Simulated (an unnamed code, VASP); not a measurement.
InPd in VASP and in the unnamed code

```
CELL_PARAMETERS angstrom
3.37009 0.00000 0.00000
0.00000 3.37009 0.00000
0.00000 0.00000 3.37009
ATOMIC_POSITIONS crystal
In 0.00000 0.00000 0.00000
Pd 0.50000 0.50000 0.50000
```

Alike in both runs: task single point; functional PBE; k mesh 14 × 14 × 14; occupations gaussian, width 0.1 eV; no spin polarisation.

|  | VASP | unnamed code |
| --- | --- | --- |
| version | VASP 6.6.1 | unnamed code |
| potentials or method | VASP PAW PBE potentials, release 64 (In_d, Pd), cutoff 520 eV | scalar-relativistic, plane waves, PAW |
| valence electrons in the cell | 23 | 31 |

```tsv
	VASP	unnamed code	unnamed code less VASP
gap on the k mesh at the Fermi level (eV)	none	none	-
pressure (GPa)	-5.4	-5.4	+0.01
```

A gap of «none» marks a metal or a gap that the smearing closes. VASP's potentials hold 23 valence electrons a cell and the unnamed code's 31, so a difference there can come from the potentials and not from the codes.

Run times:

|  | VASP | unnamed code |
| --- | --- | --- |
| wall time | not given | 2.1 s |
| run on | 1 core | 1 thread |
| processor | Intel Xeon 8259CL | Intel Xeon 6975P-C (Granite Rapids) |
| launch command | `mpirun -np 1 vasp_std > vasp.out` | `dft run input.yaml --threads 1 --pin off --max-ram 2560MiB --backend cpu --events-out ev --progress --plain --runs-dir out` |

Each run was timed once on a host shared with other jobs, which can slow it. A time includes anything else that the run computed. The unnamed code was a development build.
